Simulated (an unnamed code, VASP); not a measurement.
## Cr in VASP and in the unnamed code

```xyz
2
Lattice="0.0000 2.6888 2.6888 2.6888 0.0000 2.6888 2.6888 2.6888 0.0000" Properties=species:S:1:pos:R:3 pbc="T T T"
Cr    0.6722    0.6722    0.6722
Cr    4.7053    4.7053    4.7053
```

Alike in both runs: task single point; functional RPBE; k mesh 11 × 11 × 11; occupations fermi-dirac, width 0.05 eV; collinear spin.

```csv
,VASP,unnamed code
version,VASP 6.6.1,unnamed code
potentials or method,"VASP PAW PBE potentials, release 64 (Cr_pv)","plane waves (420 eV) with PAW, scalar-relativistic"
plane-wave cutoff (eV),520,420
valence electrons in the cell,24,28
```

|  | VASP | unnamed code | unnamed code less VASP |
| --- | --- | --- | --- |
| pressure (GPa) | 4.3 | 4.1 | -0.23 |
| net moment per atom (μB) | 0.00 | 0.00 | 0.000 |
| size of the moment on the site where the two differ most (μB) | 2.90 | 2.65 | -0.250 |

VASP's potentials were made for PBE, not for RPBE. Site moments also hang on the region over which each program counts them. The functional is the same, so the differences come from potentials, cutoffs and numerics. VASP's potentials hold 24 valence electrons a cell and the unnamed code's 28, so a difference there can come from the potentials and not from the codes.

Cost of the runs:

|  | VASP | unnamed code |
| --- | --- | --- |
| wall time | not given | 6.1 s |
| run on | 1 core | 2 threads |
| processor | AMD EPYC 9R45 (Zen 5) | Arm Neoverse V2 |
| launch command | `mpirun -np 1 vasp_std > vasp.out` | not recorded |

Each run was timed once on a host shared with other jobs, which can slow it. A time includes anything else that the run computed. The unnamed code was a development build. These times show the scale of the cost.
